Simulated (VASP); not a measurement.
# CsCl (Fm-3m) in VASP: notebook

Runs on CsCl. Level: PBEsol. Tasks: single point.

All numbers are computed with VASP 6.6.1; they aren't measurements. Logs are shortened: lines on timing, memory, paths and dates and some standing lists are left out, and cuts for length are marked.

## (1) The cell of the first run

It takes space group Fm-3m (No. 225, cubic). Conventional cell: a = 6.941 Å, b = 6.941 Å, c = 6.941 Å, α = 90.00°, β = 90.00°, γ = 90.00°. Cs (site symmetry m-3m) has 6 Cl at 3.47 Å within 4.6 Å. Within 4.6 Å of Cl (site symmetry m-3m) lie 6 Cs at 3.47 Å.

## (2) Single point, PBEsol (Rb replaced by Cs, lengths x 1.045, strained)

INCAR

```
SYSTEM = CsCl
PREC     = Accurate       ! precision mode
ENCUT    = 500            ! plane-wave cutoff, eV
EDIFF    = 1E-6           ! SCF threshold, eV
ISMEAR   = 0              ! smearing method
SIGMA    = 0.1            ! smearing width, eV
LREAL    = .False.        ! projectors in reciprocal space
LASPH    = .True.         ! aspherical terms in the spheres
NELM     = 120            ! most SCF steps
ALGO     = Normal         ! electronic algorithm
ISIF     = 2              ! what is computed and relaxed
LWAVE    = .False.        ! write WAVECAR
LCHARG   = .False.        ! write CHGCAR
GGA      = PS             ! functional
NBANDS   = 15             ! bands
GGA_COMPAT= .False.
```

KPOINTS

```
Automatic mesh
0
Gamma
  4 4 4
  0 0 0
```

POSCAR

```
CsCl
1.0
    0.0000000000      3.4705239852      3.4705239852
    3.4705239852      0.0000000000      3.4705239852
    3.4705239852      3.4705239852      0.0000000000
Cs Cl
1 1
Direct
    0.0000000000      0.0000000000      0.0000000000
    0.5000000000      0.5000000000      0.5000000000
```

Potentials or basis: VASP PAW PBE potentials, release 64 (Cs_sv, Cl).

Command:

```sh
$ cat potpaw_PBE.64/Cs_sv/POTCAR potpaw_PBE.64/Cl/POTCAR > POTCAR
$ mpirun -np 1 vasp_std > vasp.out
```

OUTCAR:

```text
SYSTEM = CsCl
   PREC = Accurate
   ENCUT = 500
   EDIFF = 1E-6
   ISMEAR = 0
   LREAL = .False.
   LASPH = .True.
   NELM = 120
   ISIF = 2
   GGA = PS

 ion  position               nearest neighbor table
   1  0.000  0.000  0.000-
   2  0.500  0.500  0.500-

  LATTYP: Found a face centered cubic cell.
 ALAT       =     6.9410479704

  Lattice vectors:

 A1 = (   0.0000000000,   3.4705239852,   3.4705239852)
 A2 = (   3.4705239852,   0.0000000000,   3.4705239852)
 A3 = (   3.4705239852,   3.4705239852,   0.0000000000)

Analysis of symmetry for initial positions (statically):
=====================================================================
 Subroutine PRICEL returns:
 Original cell was already a primitive cell.

 Routine SETGRP: Setting up the symmetry group for a
 face centered cubic supercell.

 Subroutine GETGRP returns: Found 48 space group operations
 (whereof 48 operations were pure point group operations)
 out of a pool of 48 trial point group operations.

The static configuration has the point symmetry O_h .

Analysis of symmetry for dynamics (positions and initial velocities):
=====================================================================
 Subroutine PRICEL returns:
 Original cell was already a primitive cell.

 Routine SETGRP: Setting up the symmetry group for a
 face centered cubic supercell.

 Subroutine GETGRP returns: Found 48 space group operations
 (whereof 48 operations were pure point group operations)
 out of a pool of 48 trial point group operations.

The dynamic configuration has the point symmetry O_h .

 Subroutine INISYM returns: Found 48 space group operations
 (whereof 48 operations are pure point group operations),
 and found     1 'primitive' translations

----------------------------------------------------------------------------------------

                                     Primitive cell

  volume of cell :      83.6017

  direct lattice vectors                    reciprocal lattice vectors
     0.000000000  3.470523985  3.470523985    -0.144070464  0.144070464  0.144070464
     3.470523985  0.000000000  3.470523985     0.144070464 -0.144070464  0.144070464
     3.470523985  3.470523985  0.000000000     0.144070464  0.144070464 -0.144070464

  length of vectors
     4.908062088  4.908062088  4.908062088     0.249537363  0.249537363  0.249537363

  position of ions in fractional coordinates (direct lattice)
     0.000000000  0.000000000  0.000000000
     0.500000000  0.500000000  0.500000000

  ion indices of the primitive-cell ions
   primitive index   ion index
                 1           1
                 2           2

----------------------------------------------------------------------------------------

 KPOINTS: Automatic mesh

Automatic generation of k-mesh.
 Grid dimensions read from file:
 generate k-points for:    4    4    4

 Generating k-lattice:

  Cartesian coordinates                     Fractional coordinates (reciprocal lattice)
    -0.036017616  0.036017616  0.036017616     0.250000000  0.000000000  0.000000000
     0.036017616 -0.036017616  0.036017616     0.000000000  0.250000000  0.000000000
     0.036017616  0.036017616 -0.036017616     0.000000000  0.000000000  0.250000000

  Length of vectors
     0.062384341  0.062384341  0.062384341

  Shift w.r.t. Gamma in fractional coordinates (k-lattice)
     0.000000000  0.000000000  0.000000000

 Subroutine IBZKPT returns following result:
 ===========================================

 Found      8 irreducible k-points:

 Following reciprocal coordinates:
            Coordinates               Weight
  0.000000  0.000000  0.000000      1.000000
  0.250000  0.000000  0.000000      8.000000
  0.500000  0.000000  0.000000      4.000000
  0.250000  0.250000  0.000000      6.000000
  0.500000  0.250000  0.000000     24.000000
 -0.250000  0.250000  0.000000     12.000000
  0.500000  0.500000  0.000000      3.000000
 -0.250000  0.500000  0.250000      6.000000
   k-points           NKPTS =      8   k-points in BZ     NKDIM =      8   number of bands    NBANDS=     15
   number of dos      NEDOS =    301   number of ions     NIONS =      2
   total plane-waves  NPLWV =  46656
   dimension x,y,z NGX =    36 NGY =   36 NGZ =   36
   dimension x,y,z NGXF=    72 NGYF=   72 NGZF=   72
   ions per type =               1   1
   NGX,Y,Z   is equivalent  to a cutoff of  12.19, 12.19, 12.19 a.u.
   NGXF,Y,Z  is equivalent  to a cutoff of  24.39, 24.39, 24.39 a.u.
 SYSTEM =  CsCl
   PREC   = accura    normal or accurate (medium, high low for compatibility)
   ISTART =      0    job   : 0-new  1-cont  2-samecut
   ICHARG =      2    charge: 1-file 2-atom 10-const
   ISPIN  =      1    spin polarized calculation?
   LNONCOLLINEAR =      F non collinear calculations
   LSORBIT =      F    spin-orbit coupling
   LASPH  =      T    aspherical Exc in radial PAW
   ENCUT  =  500.0 eV  36.75 Ry    6.06 a.u.   8.95  8.95  8.95*2*pi/ulx,y,z
   NELM   =    120;   NELMIN=  2; NELMDL= -5     # of ELM steps
   EDIFF  = 0.1E-05   stopping-criterion for ELM
   LREAL  =      F    real-space projection
   EDIFFG = 0.1E-04   stopping-criterion for IOM
   NSW    =      0    number of steps for IOM
   IBRION =     -1    ionic relax: 0-MD 1-quasi-New 2-CG
   NFREE  =      0    steps in history (QN), initial steepest desc. (CG)
   ISIF   =      2    stress and relaxation
   ISYM   =      2    0-nonsym 1-usesym 2-fastsym
   POTIM  = 0.5000    time-step for ionic-motion
   TEBEG  =    0.0;   TEEND  =   0.0 temperature during run
   PSTRESS=    0.0 pullay stress
   NELECT =      16.0000    total number of electrons
   NUPDOWN=      -1.0000    fix difference up-down
   EMIN   =  10.00;   EMAX   =-10.00  energy-range for DOS
   EFERMI =   0.00;   METHOD = LEGACY
   ISMEAR =     0;   SIGMA  =   0.10  broadening in eV -4-tet -1-fermi 0-gaus
   EFERMI_NEDOS =   21; number of points for ismear=-14 and -15
   IALGO  =     38    algorithm
   IMIX   =      4    mixing-type and parameters
     AMIX     =   0.40;   BMIX     =  1.00
     AMIX_MAG =   1.60;   BMIX_MAG =  1.00
  volume/ion in A,a.u.               =      41.80       282.09
  Fermi-wavevector in a.u.,A,eV,Ry     =   0.943430  1.782825 12.110009  0.890061
  Thomas-Fermi vector in A             =   2.071137
   LORBIT       =      0    0 simple, 1 ext, 2 COOP (PROOUT), +10 PAW based schemes
   GGA     = PS    functional components
   LHFCALC =     F    Hartree Fock is set to
   AEXX    =    0.0000 exact exchange contribution
   IVDW    =     0    specifies the selected vdW correction
   LEPSILON=     F    determine dielectric tensor
   LRPA    =     F    only Hartree local field effects (RPA)
 non-spin polarized calculation
 Gauss-broadening in eV      SIGMA  =   0.10
  energy-cutoff  :      500.00
  volume of cell :       83.60
 maximum number of plane-waves:      2148
   NGX = 17   NGY = 17   NGZ = 17

 number of electron      15.9999999 magnetization

 Free energy of the ion-electron system (eV)
  ---------------------------------------------------
  ext. energy  EPLUGINS =         0.00000000
  ---------------------------------------------------
  free energy    TOTEN  =        -6.87120391 eV

  energy without entropy =       -6.87120391  energy(sigma->0) =       -6.87120391

 E-fermi :  -1.0651     XC(G=0):  -7.4988

 val. band max:       -1.5277608818   @ k =   0.5000   0.5000   0.0000
 cond. band min:       3.3173407465   @ k =   0.0000   0.0000   0.0000
 fundamental gap:      4.8451016283
 Fermi energy:        -1.0650652717

 k-point     1 :       0.0000    0.0000    0.0000
  band No.  band energies     occupation
      1     -20.4274      2.00000
      2     -13.4108      2.00000
      3      -7.1238      2.00000
      4      -7.1238      2.00000
      5      -7.1238      2.00000
      6      -1.5584      2.00000
      7      -1.5584      2.00000
      8      -1.5584      2.00000
      9       3.3173      0.00000
     10       5.4328      0.00000
     11       5.4328      0.00000
     12       5.4328      0.00000
     13       6.3586      0.00000
     14       6.3586      0.00000
     15       9.2199      0.00000

 k-point     2 :       0.2500    0.0000    0.0000
  band No.  band energies     occupation
      1     -20.4076      2.00000
      2     -13.4461      2.00000
      3      -7.1831      2.00000
      4      -7.1297      2.00000
      5      -7.1297      2.00000
      6      -1.9367      2.00000
      7      -1.7592      2.00000
      8      -1.7592      2.00000
      9       4.5228      0.00000
     10       5.3287      0.00000
     11       6.1179      0.00000
     12       6.1179      0.00000
     13       7.2412      0.00000
     14       7.2412      0.00000
     15      10.8997      0.00000

 k-point     3 :       0.5000    0.0000    0.0000
  band No.  band energies     occupation
      1     -20.3877      2.00000
      2     -13.4817      2.00000
      3      -7.2420      2.00000
      4      -7.1352      2.00000
      5      -7.1352      2.00000
      6      -2.2391      2.00000
      7      -1.9436      2.00000
      8      -1.9436      2.00000
      9       5.4047      0.00000
     10       6.2393      0.00000
     11       7.2190      0.00000
     12       7.2190      0.00000
     13       9.1299      0.00000
     14       9.1299      0.00000
     15       9.3602      0.00000
[... 55 lines left out ...]
 k-point     7 :       0.5000    0.5000    0.0000
  band No.  band energies     occupation
      1     -20.3783      2.00000
      2     -13.4193      2.00000
      3      -7.5910      2.00000
      4      -7.3101      2.00000
      5      -7.3101      2.00000
      6      -1.5281      2.00000
      7      -1.5281      2.00000
      8      -1.5278      2.00000
      9       3.8557      0.00000
     10       5.8055      0.00000
     11       7.4054      0.00000
     12       7.6676      0.00000
     13       8.2733      0.00000
     14       8.8083      0.00000
     15       8.8083      0.00000

 k-point     8 :      -0.2500    0.5000    0.2500
  band No.  band energies     occupation
      1     -20.3774      2.00000
      2     -13.4405      2.00000
      3      -7.4534      2.00000
      4      -7.4534      2.00000
      5      -7.1497      2.00000
      6      -1.9781      2.00000
      7      -1.5517      2.00000
      8      -1.5517      2.00000
      9       5.2877      0.00000
     10       5.2877      0.00000
     11       6.5235      0.00000
     12       7.7241      0.00000
     13       8.5948      0.00000
     14       8.8388      0.00000
     15      10.2936      0.00000

------------------------ aborting loop because EDIFF is reached ----------------------------------------

  FORCE on cell =-STRESS in cart. coord.  units (eV):
  Direction    XX          YY          ZZ          XY          YZ          ZX
  --------------------------------------------------------------------------------------
  -------------------------------------------------------------------------------------
  Total       -0.1284698     -0.1284698     -0.1284698     -0.0000000     -0.0000000     -0.0000000
  in kB       -2.4620483     -2.4620483     -2.4620483     -0.0000000     -0.0000000     -0.0000000
  external PRESSURE =      -2.4620483 kB  Pullay stress =       0.0000000 kB

 VOLUME and BASIS-vectors are now :
 -----------------------------------------------------------------------------
  energy-cutoff  :      500.00
  volume of cell :       83.60
      direct lattice vectors                 reciprocal lattice vectors
     0.000000000  3.470523985  3.470523985    -0.144070464  0.144070464  0.144070464
     3.470523985  0.000000000  3.470523985     0.144070464 -0.144070464  0.144070464
     3.470523985  3.470523985  0.000000000     0.144070464  0.144070464 -0.144070464

 POSITION                                       TOTAL-FORCE (eV/Angst)
 -----------------------------------------------------------------------------------
      0.00000      0.00000      0.00000        -0.000000      0.000000     -0.000000
      3.47052      3.47052      3.47052         0.000000     -0.000000      0.000000
 -----------------------------------------------------------------------------------
    total drift:                                0.000000      0.000000      0.000000

  FREE ENERGIE OF THE ION-ELECTRON SYSTEM (eV)
  ---------------------------------------------------
  free  energy   TOTEN  =        -6.8712039053 eV

  energy  without entropy=       -6.8712039053  energy(sigma->0) =       -6.87120391
```

Wall time 23 s (1 thread of Intel Xeon 8259CL, shared host); peak memory 0.2 GiB.

What came out:

```yaml
Free_energy: -6.8712 eV
Pressure: -0.2 GPa
Band_gap_on_the_k_mesh: 4.85 eV (least direct gap 4.88 eV)
```

Caveat: the cell differs from its parent crystal (Rb replaced by Cs, lengths x 1.045, strained); the PAW data sets were made with another functional, which shifts forces and pressure a little; spin-orbit coupling is left out, which moves the levels of the heavy elements.

## (3) Single point, PBEsol (Rb replaced by Cs, lengths x 1.045, strained)

INCAR

```
SYSTEM = CsCl
PREC = Accurate
ENCUT = 500
EDIFF = 1E-6
ISMEAR = 0
SIGMA = 0.02
LREAL = .FALSE.
LASPH = .TRUE.
NELM = 120
ALGO = Normal
ISIF = 2
LWAVE = .FALSE.
LCHARG = .FALSE.
GGA = PS
NBANDS = 15
GGA_COMPAT = .FALSE.
```

KPOINTS

```
Automatic mesh
0
G
  6 6 6
  0 0 0
```

POSCAR is that of step 2.

Potentials or basis: VASP PAW PBE potentials, release 64 (Cs_sv, Cl).

Command:

```sh
$ cat potpaw_PBE.64/Cs_sv/POTCAR potpaw_PBE.64/Cl/POTCAR > POTCAR
$ mpirun -np 1 vasp_std > vasp.out
```

Run time: 32 s. Hardware: 1 thread of Intel Xeon 8259CL, shared host; peak memory 0.21 GiB.

Results (log left out):

```
Free energy            : -6.8713 eV
Pressure               : -0.2 GPa
Band gap on the k mesh : 4.85 eV (least direct gap 4.88 eV)
```

Levels at points of the mesh, in eV from the valence-band top:
```tsv
k point	band 4	band 5	band 6	band 7	band 8	band 9	band 10	band 11	band 12	band 13
(0.00, 0.00, 0.00)	-5.60	-5.60	-0.03	-0.03	-0.03	4.85	6.96	6.96	6.96	7.89
(0.50, 0.00, 0.00)	-5.61	-5.61	-0.71	-0.42	-0.42	6.93	7.77	8.75	8.75	10.66
(0.50, 0.50, 0.00)	-5.78	-5.78	0.00	0.00	0.00	5.38	7.33	8.93	9.20	9.80
```

Caveat: the cell differs from its parent crystal (Rb replaced by Cs, lengths x 1.045, strained); the PAW data sets were made with another functional, which shifts forces and pressure a little; spin-orbit coupling is left out, which moves the levels of the heavy elements.
